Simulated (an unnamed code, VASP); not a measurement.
SbI in VASP and in the unnamed code

File INCAR:

```
  PREC = Accurate
  ENCUT = 500
  EDIFF = 1E-7
  ISMEAR = 1
  SIGMA = 0.2299
  LREAL = False
  LASPH = True
  NELM = 120
  ALGO = Normal
  ISIF = 3
  LWAVE = False
  LCHARG = False
  GGA = PE
  IBRION = 2
  NSW = 60
  EDIFFG = -0.01
  ISYM = 0
  GGA_COMPAT = False
  NELMIN = 4
```

Contents of KPOINTS:

```
Automatic mesh
0
Gamma
  5 5 5
```

The input POSCAR:

```
SbI
1.0
    3.8378870000      0.0000000000      0.0000000000
    0.0000000000      3.8378870000      0.0000000000
    0.0000000000      0.0000000000      3.8378870000
I Sb
1 1
Direct
    0.5000000000      0.5000000000      0.5000000000
    0.0000000000      0.0000000000      0.0000000000
```

Input for the unnamed code:

```yaml
crystal:
  lattice:
    - [3.837887, 0.0, 0.0]
    - [0.0, 3.837887, 0.0]
    - [0.0, 0.0, 3.837887]
  atoms:
    - { symbol: I, position: [0.5, 0.5, 0.5] }
    - { symbol: Sb, position: [0.0, 0.0, 0.0] }
  symmetry: { detect: false }
kpoints:
  mp_grid: { grid: [5, 5, 5], shift: [0, 0, 0] }
magnetization:
  spin_polarized: false
scf:
  occupations: { method: methfessel_paxton, width: 0.2299 }
hamiltonian:
  pseudopotentials: { kind: paw }
  xc: pbe
basis:
  ecutwfc: 420
output:
  forces: true
  stress: true
  eigenvalues: true
relax:
  max_steps: 40
  cell: {}
```

Alike in both runs: task relaxation of cell and atoms; functional PBE; k mesh 5 × 5 × 5; occupations methfessel-paxton of order 1, width 0.2299 eV; no spin polarisation.

|  | VASP | unnamed code |
| --- | --- | --- |
| version | VASP 6.6.1 | unnamed code |
| potentials or method | VASP PAW PBE potentials, release 64 (I, Sb) | PAW plane waves |
| plane-wave cutoff (eV) | 500 | 420 |
| valence electrons in the cell | 12 | 32 |

```tsv
	VASP	unnamed code	unnamed code less VASP
gap on the k mesh at the Fermi level, each at its own relaxed structure (eV)	none	none	-
relaxed volume (Å³/atom)	30.50	30.60	+0.100
relaxed length of the cell vector where the two differ most in proportion (Å)	3.937	3.941	+0.0044
```

A gap of «none» marks a metal or a gap that the smearing closes. VASP's potentials hold 12 valence electrons a cell and the unnamed code's 32, so a difference there can come from the potentials and not from the codes. The unnamed code's warnings: displaced walk ended near start symmetry, relaxation start displaced.

Spin-orbit coupling is off throughout.

Run times:

- unnamed code: 34 s of wall time on 1 thread of an Intel Xeon Platinum 8488C (Sapphire Rapids), started by `dft run input.yaml --threads 1 --pin off --max-ram 2560MiB --backend cpu --events-out ev --progress --plain --runs-dir out`.

Each run was timed once on a host shared with other jobs, which can slow it. The unnamed code's time covers its whole relaxation, of 5 steps. The unnamed code was a development build.
